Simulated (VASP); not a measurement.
Set up this calculation in VASP 6.6.1, as the native input.

| Item | Value |
| --- | --- |
| Task | single point |
| Functional | PBEsol |
| Dispersion | D3(BJ) |
| Potentials or basis | VASP PAW PBE potentials, release 64 (Se, W_sv) |
| Cutoff | 400 eV |
| k mesh | 12 × 12 × 1 |
| Occupations | gaussian, width 0.04 eV |
| Spin | no spin polarisation |
| Dipole correction | yes |
| Further INCAR settings | ALGO = Normal; EDIFF = 1e-06; NBANDS = 20; NELMDL = -8 |

The structure of WSe2 (v_hb.a) lies in POSCAR:

```
WSe2
1.0
    3.1756121856      0.0000000000      0.0000000000
   -1.5878060928      2.7501608253      0.0000000000
    0.0000000000      0.0000000000     24.7600000000
Se W
2 1
Direct
    0.6666666667      0.3333333333      0.3092096567
    0.6666666667      0.3333333333      0.4468270546
    0.3333333333      0.6666666667      0.3781294338
```

One way to write it, as run:

INCAR

```
SYSTEM = WSe2
  PREC = Accurate
  ENCUT = 400
  EDIFF = 1E-6
  ISMEAR = 0
  SIGMA = 0.04
  LREAL = .FALSE.
  LASPH = .TRUE.
  NELM = 120
  ALGO = Normal
  ISIF = 2
  LWAVE = .FALSE.
  LCHARG = .FALSE.
  LDIPOL = .TRUE.
  IDIPOL = 3
  DIPOL = 0.5 0.5 0.378
  GGA = PS
  IVDW = 12
  NBANDS = 20
  GGA_COMPAT = .FALSE.
  NELMDL = -8
```

KPOINTS

```
regular mesh
0
G
  12 12 1
  0 0 0
```

Potentials or basis: VASP PAW PBE potentials, release 64 (Se, W_sv).

Command:

```console
$ cat potpaw_PBE.64/Se/POTCAR potpaw_PBE.64/W_sv/POTCAR > POTCAR
$ mpirun -np 1 vasp_std > vasp.out
```

It gave:

```yaml
Largest_force: 0.162 eV/Å
Band_gap_on_the_k_mesh: 1.54 eV, indirect (least direct gap 2.11 eV)
Dispersion_energy_per_atom: -0.303 eV
```

Caveat: the PAW data sets were made with another functional, which shifts forces and pressure a little; spin-orbit coupling is left out, which moves the levels of the heavy elements.

Wall time 56 s on 1 thread of Intel(R) Xeon(R) 6975P-C (Granite Rapids), on a shared host, peak memory 0.31 GiB.
